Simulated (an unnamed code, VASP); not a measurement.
**One calculation of Si2BBr, two programs**

```
CELL_PARAMETERS angstrom
3.85920 0.00000 0.00000
0.00000 3.85920 0.00000
0.00000 0.00000 5.89564
ATOMIC_POSITIONS crystal
Si 0.50000 0.00000 0.28825
Si 0.00000 0.50000 0.28825
B 0.00000 0.00000 0.21185
Br 0.50000 0.50000 0.65440
```

Alike in both runs: functional PBE; k mesh 12 × 12 × 8; occupations gaussian, width 0.1 eV; no spin polarisation.

The unnamed code relaxed the structure, and its values are those at the end. VASP's run is a single point on that final structure, the one shown.

|  | VASP | unnamed code |
| --- | --- | --- |
| version | VASP 6.6.1 | unnamed code |
| potentials or method | VASP PAW PBE potentials, release 64 (Si, B, Br) | scalar-relativistic, plane waves, PAW |
| plane-wave cutoff (eV) | 520 | 420 |
| valence electrons in the cell | 18 | 18 |

The unnamed code gave:

```
gap on the k mesh at the Fermi level (eV) : none
pressure (GPa)                            : 0.0
rms of the force components (eV/Å)        : 0.003
```

Which values does VASP return?

gap on the k mesh at the Fermi level (eV): none; pressure (GPa): 0.0; rms of the force components (eV/Å): 0.004.

A gap of «none» marks a metal or a gap that the smearing closes.

Cost of the runs:

- unnamed code: 38 s of wall time on 1 thread of an Intel Xeon 6975P-C (Granite Rapids), started by `dft run input.yaml --threads 1 --pin off --max-ram 2048MiB --backend cpu --events-out ev --progress --plain --runs-dir out`.

Each run was timed once on a host shared with other jobs, which can slow it. The unnamed code's time covers its whole relaxation, of 4 steps. The unnamed code was a development build. These times show the scale of the cost.
